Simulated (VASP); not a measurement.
# V (P6_3/mmc) in VASP: further runs

V is run at these levels: PBEsol; tasks: relaxation of cell and atoms.

All numbers are computed with VASP 6.6.1; they aren't measurements. Logs are shortened: lines on timing, memory, paths and dates and some standing lists are left out, and cuts for length are marked.

### 1 The cell of the first run

The structure is hexagonal, space group P6_3/mmc (No. 194). Conventional cell: a = 2.568 Å, b = 2.568 Å, c = 4.663 Å, α = 90.00°, β = 90.00°, γ = 120.00°. V (site symmetry -6m2) has 12 V at 2.57 to 2.76 Å within 3.4 Å.

This isn't the form of V at room conditions, which is bcc.

### 2 Relaxation of cell and atoms, PBEsol

Contents of INCAR:

```
  PREC = Accurate
  ENCUT = 600
  EDIFF = 1E-7
  ISMEAR = 0
  SIGMA = 0.1
  LREAL = False
  LASPH = True
  NELM = 60
  ALGO = Fast
  ISIF = 3
  LWAVE = False
  LCHARG = False
  GGA = PS
  IBRION = 2
  NSW = 80
  EDIFFG = -0.01
```

Contents of KPOINTS:

```
regular mesh
0
Gamma
  18 18 10
```

Contents of POSCAR:

```
V
1.0
    2.5675589512      0.0000000000      0.0000000000
   -1.2837794756      2.2235712775      0.0000000000
    0.0000000000      0.0000000000      4.6627352333
V
2
Direct
    0.3333333333      0.6666666667      0.2500000000
    0.6666666667      0.3333333333      0.7500000000
```

Potentials or basis: VASP PAW PBE potentials, release 64 (V_sv).

Started as:

```console
cat potpaw_PBE.64/V_sv/POTCAR > POTCAR
mpirun -np 1 vasp_std > vasp.out
```

OUTCAR:

```text
PREC = Accurate
   ENCUT = 600
   EDIFF = 1E-7
   ISMEAR = 0
   LREAL = False
   LASPH = True
   NELM = 60
   ISIF = 3
   GGA = PS
   IBRION = 2
   NSW = 80
   EDIFFG = -0.01

 ion  position               nearest neighbor table
   1  0.333  0.667  0.250-   2 2.76   2 2.76   2 2.76   2 2.76   2 2.76   2 2.76
   2  0.667  0.333  0.750-   1 2.76   1 2.76   1 2.76   1 2.76   1 2.76   1 2.76

  LATTYP: Found a hexagonal cell.
 ALAT       =     2.5675589512
 C/A-ratio  =     1.8160187641

  Lattice vectors:

 A1 = (   2.5675589512,   0.0000000000,   0.0000000000)
 A2 = (  -1.2837794756,   2.2235712775,   0.0000000000)
 A3 = (   0.0000000000,   0.0000000000,   4.6627352333)

Analysis of symmetry for initial positions (statically):
=====================================================================
 Subroutine PRICEL returns:
 Original cell was already a primitive cell.

 Routine SETGRP: Setting up the symmetry group for a
 hexagonal supercell.

 Subroutine GETGRP returns: Found 24 space group operations
 (whereof 12 operations were pure point group operations)
 out of a pool of 24 trial point group operations.

The static configuration has the point symmetry D_3d.
 The point group associated with its full space group is D_6h.

Analysis of symmetry for dynamics (positions and initial velocities):
=====================================================================
 Subroutine PRICEL returns:
 Original cell was already a primitive cell.

 Routine SETGRP: Setting up the symmetry group for a
 hexagonal supercell.

 Subroutine GETGRP returns: Found 24 space group operations
 (whereof 12 operations were pure point group operations)
 out of a pool of 24 trial point group operations.

The dynamic configuration has the point symmetry D_3d.
 The point group associated with its full space group is D_6h.

 Subroutine INISYM returns: Found 24 space group operations
 (whereof 12 operations are pure point group operations),
 and found     1 'primitive' translations

----------------------------------------------------------------------------------------

                                     Primitive cell

  volume of cell :      26.6203

  direct lattice vectors                    reciprocal lattice vectors
     2.567558951  0.000000000  0.000000000     0.389474991  0.224863491  0.000000000
    -1.283779476  2.223571278  0.000000000     0.000000000  0.449726982  0.000000000
     0.000000000  0.000000000  4.662735233     0.000000000  0.000000000  0.214466391

  length of vectors
     2.567558951  2.567558951  4.662735233     0.449726982  0.449726982  0.214466391

  position of ions in fractional coordinates (direct lattice)
     0.333333333  0.666666667  0.250000000
     0.666666667  0.333333333  0.750000000

  ion indices of the primitive-cell ions
   primitive index   ion index
                 1           1
                 2           2

----------------------------------------------------------------------------------------

 KPOINTS: regular mesh

Automatic generation of k-mesh.
 Grid dimensions read from file:
 generate k-points for:   18   18   10

 Generating k-lattice:

  Cartesian coordinates                     Fractional coordinates (reciprocal lattice)
     0.021637500  0.012492416  0.000000000     0.055555556 -0.000000000  0.000000000
     0.000000000  0.024984832  0.000000000     0.000000000  0.055555556  0.000000000
     0.000000000  0.000000000  0.021446639     0.000000000  0.000000000  0.100000000

  Length of vectors
     0.024984832  0.024984832  0.021446639

  Shift w.r.t. Gamma in fractional coordinates (k-lattice)
     0.000000000  0.000000000  0.000000000

 Subroutine IBZKPT returns following result:
 ===========================================

 Found    222 irreducible k-points:

 Following reciprocal coordinates:
            Coordinates               Weight
  0.000000  0.000000  0.000000      1.000000
  0.055556 -0.000000  0.000000      6.000000
  0.111111 -0.000000  0.000000      6.000000
  0.166667  0.000000  0.000000      6.000000
  0.222222 -0.000000  0.000000      6.000000
  0.277778  0.000000  0.000000      6.000000
[... 16 lines left out ...]
  0.333333  0.111111  0.000000     12.000000
  0.388889  0.111111  0.000000     12.000000
 [... further k-points ...]
   k-points           NKPTS =    222   k-points in BZ     NKDIM =    222   number of bands    NBANDS=     17
   number of dos      NEDOS =    301   number of ions     NIONS =      2
   total plane-waves  NPLWV =  23040
   dimension x,y,z NGX =    24 NGY =   24 NGZ =   40
   dimension x,y,z NGXF=    48 NGYF=   48 NGZF=   80
   ions per type =               2
   NGX,Y,Z   is equivalent  to a cutoff of  15.54, 15.54, 14.26 a.u.
   NGXF,Y,Z  is equivalent  to a cutoff of  31.08, 31.08, 28.52 a.u.
 SYSTEM =  unknown system
   PREC   = accura    normal or accurate (medium, high low for compatibility)
   ISTART =      0    job   : 0-new  1-cont  2-samecut
   ICHARG =      2    charge: 1-file 2-atom 10-const
   ISPIN  =      1    spin polarized calculation?
   LNONCOLLINEAR =      F non collinear calculations
   LSORBIT =      F    spin-orbit coupling
   LASPH  =      T    aspherical Exc in radial PAW
   ENCUT  =  600.0 eV  44.10 Ry    6.64 a.u.   5.13  5.13  9.31*2*pi/ulx,y,z
   NELM   =     60;   NELMIN=  2; NELMDL= -5     # of ELM steps
   EDIFF  = 0.1E-06   stopping-criterion for ELM
   LREAL  =      F    real-space projection
   EDIFFG = -.1E-01   stopping-criterion for IOM
   NSW    =     80    number of steps for IOM
   IBRION =      2    ionic relax: 0-MD 1-quasi-New 2-CG
   NFREE  =      1    steps in history (QN), initial steepest desc. (CG)
   ISIF   =      3    stress and relaxation
   ISYM   =      2    0-nonsym 1-usesym 2-fastsym
   POTIM  = 0.5000    time-step for ionic-motion
   TEBEG  =    0.0;   TEEND  =   0.0 temperature during run
   PSTRESS=    0.0 pullay stress
   NELECT =      26.0000    total number of electrons
   NUPDOWN=      -1.0000    fix difference up-down
   EMIN   =  10.00;   EMAX   =-10.00  energy-range for DOS
   EFERMI =   0.00;   METHOD = LEGACY
   ISMEAR =     0;   SIGMA  =   0.10  broadening in eV -4-tet -1-fermi 0-gaus
   EFERMI_NEDOS =   21; number of points for ismear=-14 and -15
   IALGO  =     68    algorithm
   IMIX   =      4    mixing-type and parameters
     AMIX     =   0.40;   BMIX     =  1.00
     AMIX_MAG =   1.60;   BMIX_MAG =  1.00
  volume/ion in A,a.u.               =      13.31        89.82
  Fermi-wavevector in a.u.,A,eV,Ry     =   1.624284  3.069451 35.896214  2.638297
  Thomas-Fermi vector in A             =   2.717596
   LORBIT       =      0    0 simple, 1 ext, 2 COOP (PROOUT), +10 PAW based schemes
   GGA     = PS    functional components
   LHFCALC =     F    Hartree Fock is set to
   AEXX    =    0.0000 exact exchange contribution
   IVDW    =     0    specifies the selected vdW correction
   LEPSILON=     F    determine dielectric tensor
   LRPA    =     F    only Hartree local field effects (RPA)
 conjugate gradient relaxation of ions
 non-spin polarized calculation
 RMM-DIIS sequential band-by-band and
 Gauss-broadening in eV      SIGMA  =   0.10
  energy-cutoff  :      600.00
  volume of cell :       26.62
 maximum number of plane-waves:       900
 NGX is ok and might be reduce to    24
   NGX = 11   NGY = 11   NGZ = 19

--------------------------------------- Ionic step        1  -------------------------------------------

 number of electron      26.0000005 magnetization

 Free energy of the ion-electron system (eV)
  ---------------------------------------------------
  ext. energy  EPLUGINS =         0.00000000
  ---------------------------------------------------
  free energy    TOTEN  =       -18.74114758 eV

  energy without entropy =      -18.72477381  energy(sigma->0) =      -18.73296069

------------------------ aborting loop because EDIFF is reached ----------------------------------------

  FORCE on cell =-STRESS in cart. coord.  units (eV):
  Direction    XX          YY          ZZ          XY          YZ          ZX
  --------------------------------------------------------------------------------------
  -------------------------------------------------------------------------------------
  Total        0.1068594      0.1068594     -0.1161758      0.0000000      0.0000000      0.0000000
  in kB        6.4314796      6.4314796     -6.9922017      0.0000000      0.0000000      0.0000000
  external PRESSURE =       1.9569192 kB  Pullay stress =       0.0000000 kB
[... 129 lines left out ...]
  energy  without entropy=      -18.7252650551  energy(sigma->0) =      -18.73343761

--------------------------------------- Ionic step        5  -------------------------------------------

 number of electron      26.0000009 magnetization

 Free energy of the ion-electron system (eV)
  ---------------------------------------------------
  ext. energy  EPLUGINS =         0.00000000
  ---------------------------------------------------
  free energy    TOTEN  =       -18.74165931 eV

  energy without entropy =      -18.72528675  energy(sigma->0) =      -18.73347303

 E-fermi :  10.0635     XC(G=0): -13.1016

 val. band max:       10.0542614347   @ k =   0.2222  -0.0000   0.4000
 cond. band min:      10.0641975562   @ k =   0.4444   0.1111   0.2000
 fundamental gap:      0.0099361215
 Fermi energy:        10.0635035660

 k-point     1 :       0.0000    0.0000    0.0000
  band No.  band energies     occupation
      1     -53.6914      2.00000
      2     -53.5595      2.00000
      3     -27.9445      2.00000
      4     -27.2004      2.00000
      5     -27.0672      2.00000
      6     -27.0672      2.00000
[... 9 lines left out ...]
     16      10.7264      0.00000
     17      11.9430      0.00000
[... 443 lines left out ...]
      1     -53.4576      2.00000
      2     -53.4151      2.00000
      3     -27.9815      2.00000
      4     -27.8811      2.00000
      5     -27.5380      2.00000
      6     -27.3762      2.00000
[... 9 lines left out ...]
     16      12.9391      0.00000
     17      12.9624      0.00000

 [... further k-points ...]
[... 5 lines left out ...]
  --------------------------------------------------------------------------------------
  -------------------------------------------------------------------------------------
  Total        0.0068657      0.0068657      0.0027796      0.0000000      0.0000000      0.0000000
  in kB        0.4127896      0.4127896      0.1671167      0.0000000      0.0000000      0.0000000
  external PRESSURE =       0.3308986 kB  Pullay stress =       0.0000000 kB
[... 17 lines left out ...]
  FREE ENERGIE OF THE ION-ELECTRON SYSTEM (eV)
  ---------------------------------------------------
  free  energy   TOTEN  =       -18.7416593069 eV

  energy  without entropy=      -18.7252867472  energy(sigma->0) =      -18.73347303

 reached required accuracy - stopping structural energy minimisation
```

Wall time 4.7 min (1 thread of Intel Xeon 8259CL, shared host); peak memory 0.25 GiB.

What came out:

```yaml
Free_energy: -18.7417 eV
Relaxed_volume: 13.32 Å³/atom
Relaxed_cell: a = 2.574 Å, b = 2.574 Å, c = 4.644 Å, α = 90.00°, β = 90.00°, γ = 120.00°
Space_group_after_relaxing_to_0.1_Å: P6_3/mmc (No. 194)
Energy_gained_by_relaxing: 0.3 meV/atom
Ionic_steps: 5
Pressure_after_relaxing: 0.0 GPa
Band_gap_on_the_k_mesh: zero (bands 13 and 14 overlap by 2.32 eV)
```

The path:
```csv
step,energy change (eV),largest force (eV/Å),pressure (GPa),volume (Å³)
1,0.0000,0.0000,0.20,26.62
2,-0.0005,0.0000,-0.26,26.68
3,-0.0005,0.0000,-0.29,26.69
4,-0.0005,0.0000,0.30,26.61
5,-0.0005,0.0000,0.03,26.65
```

Final structure:
```
V
1.0
     2.57406    0.00000    0.00000
    -1.28703    2.22920    0.00000
     0.00000    0.00000    4.64407
V
2
Cartesian
  0.0000 1.4861 1.1610
  1.2870 0.7431 3.4831
```

Caveat: the PAW data sets were made with another functional, which shifts forces and pressure a little.

### 3 Relaxation of cell and atoms, PBEsol, collinear spin, ferromagnetic start

This run uses another cell than the first one, of 15.25 Å³/atom.

Contents of INCAR:

```
SYSTEM = V
PREC = Accurate ; ENCUT = 600
EDIFF = 1E-7 ; ISMEAR = 0
SIGMA = 0.1 ; LREAL = .False.
LASPH = .True. ; NELM = 150
ALGO = Normal ; ISIF = 3
LWAVE = .False. ; LCHARG = .False.
ISPIN = 2 ; MAGMOM = 0.24 0.24
LORBIT = 11 ; LMAXMIX = 4
GGA = PS ; IBRION = 2
NSW = 80 ; EDIFFG = -0.05
```

Contents of KPOINTS:

```
regular mesh
0
Gamma
  12 12 4
  0 0 0
```

Contents of POSCAR:

```
V
1.0
    2.8123009028      0.0000000000      0.0000000000
   -1.4061504514      2.4355240249      0.0000000000
    0.0000000000      0.0000000000      4.4514859628
V
2
Direct
    0.3333333333      0.6666666667      0.2500000000
    0.6666666667      0.3333333333      0.7500000000
```

Potentials or basis: VASP PAW PBE potentials, release 64 (V_sv).

Started as:

```console
cat potpaw_PBE.64/V_sv/POTCAR > POTCAR
mpirun -np 1 vasp_std > vasp.out
```

OUTCAR:

```text
SYSTEM = V
   PREC = Accurate
   ENCUT = 600
   EDIFF = 1E-7
   ISMEAR = 0
   LREAL = .False.
   LASPH = .True.
   NELM = 150
   ISIF = 3
   ISPIN = 2
   LORBIT = 11
   GGA = PS
   IBRION = 2
   NSW = 80
   EDIFFG = -0.05

 ion  position               nearest neighbor table
   1  0.333  0.667  0.250-   2 2.76   2 2.76   2 2.76   2 2.76   2 2.76   2 2.76
   2  0.667  0.333  0.750-   1 2.76   1 2.76   1 2.76   1 2.76   1 2.76   1 2.76

  LATTYP: Found a hexagonal cell.
 ALAT       =     2.8123009028
 C/A-ratio  =     1.5828626156

  Lattice vectors:

 A1 = (   2.8123009028,   0.0000000000,   0.0000000000)
 A2 = (  -1.4061504514,   2.4355240249,   0.0000000000)
 A3 = (   0.0000000000,   0.0000000000,   4.4514859628)

Analysis of symmetry for initial positions (statically):
=====================================================================
 Subroutine PRICEL returns:
 Original cell was already a primitive cell.

 Routine SETGRP: Setting up the symmetry group for a
 hexagonal supercell.

 Subroutine GETGRP returns: Found 24 space group operations
 (whereof 12 operations were pure point group operations)
 out of a pool of 24 trial point group operations.

The static configuration has the point symmetry D_3d.
 The point group associated with its full space group is D_6h.

Analysis of symmetry for dynamics (positions and initial velocities):
=====================================================================
 Subroutine PRICEL returns:
 Original cell was already a primitive cell.
[... 329 lines left out ...]

 number of electron      26.0000016 magnetization      -0.0000018

 E-fermi :   9.7300     XC(G=0): -12.9620

 val. band max:        9.7082121338   @ k =   0.0833   0.0833   0.5000
 cond. band min:       9.7344061483   @ k =   0.2500   0.1667   0.2500
 fundamental gap:      0.0261940145
 Fermi energy:         9.7300448482

 spin component 1

 k-point     1 :       0.0000    0.0000    0.0000
  band No.  band energies     occupation
      1     -54.0251      1.00000
      2     -53.9149      1.00000
      3     -28.2450      1.00000
      4     -27.5924      1.00000
      5     -27.4116      1.00000
      6     -27.4116      1.00000
[... 992 lines left out ...]
 number of electron      26.0000011 magnetization       0.0000056

 number of electron      26.0000011 magnetization      -0.0000004

 Free energy of the ion-electron system (eV)
  ---------------------------------------------------
  ext. energy  EPLUGINS =         0.00000000
  ---------------------------------------------------
  free energy    TOTEN  =       -18.75449891 eV

  energy without entropy =      -18.74105102  energy(sigma->0) =      -18.74777496

 E-fermi :  10.0564     XC(G=0): -13.1038

 val. band max:       10.0299554385   @ k =   0.3333  -0.0000   0.0000
 cond. band min:      10.0672237516   @ k =   0.2500   0.1667   0.2500
 fundamental gap:      0.0372683131
 Fermi energy:        10.0564395664

 spin component 1

 k-point     1 :       0.0000    0.0000    0.0000
  band No.  band energies     occupation
      1     -53.6842      1.00000
      2     -53.5573      1.00000
      3     -27.9328      1.00000
      4     -27.2064      1.00000
      5     -27.0418      1.00000
      6     -27.0418      1.00000
[... 984 lines left out ...]
  FREE ENERGIE OF THE ION-ELECTRON SYSTEM (eV)
  ---------------------------------------------------
  free  energy   TOTEN  =       -18.7544989083 eV

  energy  without entropy=      -18.7410510196  energy(sigma->0) =      -18.74777496

 reached required accuracy - stopping structural energy minimisation

 total charge

# of ion       s       p       d       tot
------------------------------------------
    1        2.357   6.224   3.123  11.705
    2        2.357   6.224   3.123  11.705
--------------------------------------------------
tot          4.715  12.449   6.247  23.410

 magnetization (x)

# of ion       s       p       d       tot
------------------------------------------
    1        0.000  -0.000   0.000   0.000
    2        0.000  -0.000   0.000   0.000
--------------------------------------------------
tot          0.000  -0.000   0.000   0.000
```

OSZICAR:

```text
N       E                     dE             d eps       ncg     rms          rms(c)
DAV:   1     0.366641974820E+03    0.36664E+03   -0.17645E+04  3884   0.190E+03
DAV:   2    -0.936529962683E+01   -0.37601E+03   -0.37383E+03  3889   0.599E+02
[... 106 lines left out ...]
DAV:   4    -0.187545310842E+02    0.20796E-02   -0.50215E-03  5282   0.804E-01    0.797E-02
DAV:   5    -0.187545152476E+02    0.15837E-04   -0.68514E-04  4276   0.302E-01    0.481E-02
DAV:   6    -0.187545013182E+02    0.13929E-04   -0.59089E-05  4634   0.912E-02    0.124E-02
DAV:   7    -0.187544991441E+02    0.21741E-05   -0.87937E-06  4470   0.327E-02    0.265E-03
DAV:   8    -0.187544989214E+02    0.22268E-06   -0.80349E-08  2863   0.363E-03    0.945E-04
DAV:   9    -0.187544989083E+02    0.13117E-07   -0.81735E-09  1989   0.135E-03
  10 F= -.18754499E+02 E0= -.18747775E+02  d E =-.175354E-02  mag=     0.0000
```

Wall time 4 min (1 thread of Intel Xeon 8259CL, shared host); peak memory 0.21 GiB.

What came out:

| Quantity | Value |
| --- | --- |
| Free energy | -18.7545 eV |
| Relaxed volume | 13.31 Å³/atom |
| Relaxed cell | a = 2.565 Å, b = 2.565 Å, c = 4.673 Å, α = 90.00°, β = 90.00°, γ = 120.00° |
| Space group after relaxing (to 0.1 Å) | P6_3/mmc (No. 194) |
| Energy gained by relaxing | 181.7 meV/atom |
| Ionic steps | 10 |
| Pressure after relaxing | 0.1 GPa |
| Band gap on the k mesh | zero (filled and empty bands overlap) |
| Net moment | 0.00 μB per cell |
| Valence electrons inside the program's atomic spheres | V 11.71 |

Stress tensor (GPa, compression positive):
```
 0.21  0.00  0.00
 0.00  0.21  0.00
 0.00  0.00 -0.20
```

Step by step:
| step | energy change (eV) | largest force (eV/Å) | pressure (GPa) | volume (Å³) |
| --- | --- | --- | --- | --- |
| 1 | 0.0000 | 0.0000 | -19.13 | 30.49 |
| 2 | 0.0822 | 0.0000 | 35.97 | 23.14 |
| 3 | -0.2618 | 0.0000 | -0.20 | 26.75 |
| 4 | -0.2621 | 0.0000 | 0.40 | 26.66 |
| 5 | -0.2902 | 0.0000 | 0.64 | 26.62 |
| 6 | -0.3607 | 0.0000 | 1.80 | 26.39 |
| 7 | -0.3593 | 0.0000 | 2.41 | 26.31 |
| 8 | -0.3616 | 0.0000 | 2.03 | 26.36 |
| 9 | -0.3526 | 0.0000 | -4.46 | 27.31 |
| 10 | -0.3633 | 0.0000 | 0.07 | 26.63 |

Final structure:
```cif
data_structure
_symmetry_space_group_name_H-M 'P 1'
_symmetry_Int_Tables_number 1
_cell_length_a 2.5652
_cell_length_b 2.5652
_cell_length_c 4.6728
_cell_angle_alpha 90.000
_cell_angle_beta 90.000
_cell_angle_gamma 120.000
_cell_volume 26.63
loop_
_atom_site_label
_atom_site_type_symbol
_atom_site_fract_x
_atom_site_fract_y
_atom_site_fract_z
_atom_site_occupancy
V1 V 0.33333 0.66667 0.25000 1
V2 V 0.66667 0.33333 0.75000 1
```

Caveat: the PAW data sets were made with another functional, which shifts forces and pressure a little.

The gap in the log of VASP goes by the Fermi energy; the results here count the filled bands.